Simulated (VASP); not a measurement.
Si16C (a cell with a defect), 17 atoms in the cell. The cell holds a defect, 17 atoms: a = 7.679 Å, b = 7.679 Å, c = 7.679 Å, α = 60.00°, β = 60.00°, γ = 60.00°. 

```yaml
Program: VASP 6.6.1
Task: single point
Functional: PBE
Dispersion: D3(BJ)
Potentials_or_basis: VASP PAW PBE potentials, release 64 (Si, C)
Cutoff: 520 eV
k_mesh: 2 × 2 × 2
Occupations: gaussian, width 0.02 eV
Spin: collinear spin, zero start
Starting_moments: "[0.0, 0.0, 0.0, 0.0, 0.0, 0.0, 0.0, 0.0, 0.0, 0.0, 0.0, 0.0, 0.0, 0.0, 0.0, 0.0, 0.0] μB"
Dipole_correction: no
Further_INCAR_settings: ALGO = Normal; EDIFF = 1e-06; NBANDS = 52
```

Potentials or basis: VASP PAW PBE potentials, release 64 (Si, C).

Command:

```sh
$ cat potpaw_PBE.64/Si/POTCAR potpaw_PBE.64/C/POTCAR > POTCAR
$ mpirun -np 1 vasp_std > vasp.out
```

Hardware: 1 thread of AMD EPYC 7R13, with other jobs on the host.

Task: Estimate the wall time of this run.

Result: Wall time 12 min on 1 thread of AMD EPYC 7R13, on a shared host, peak memory 0.74 GiB. Counts: scf iterations 16, k points 8.
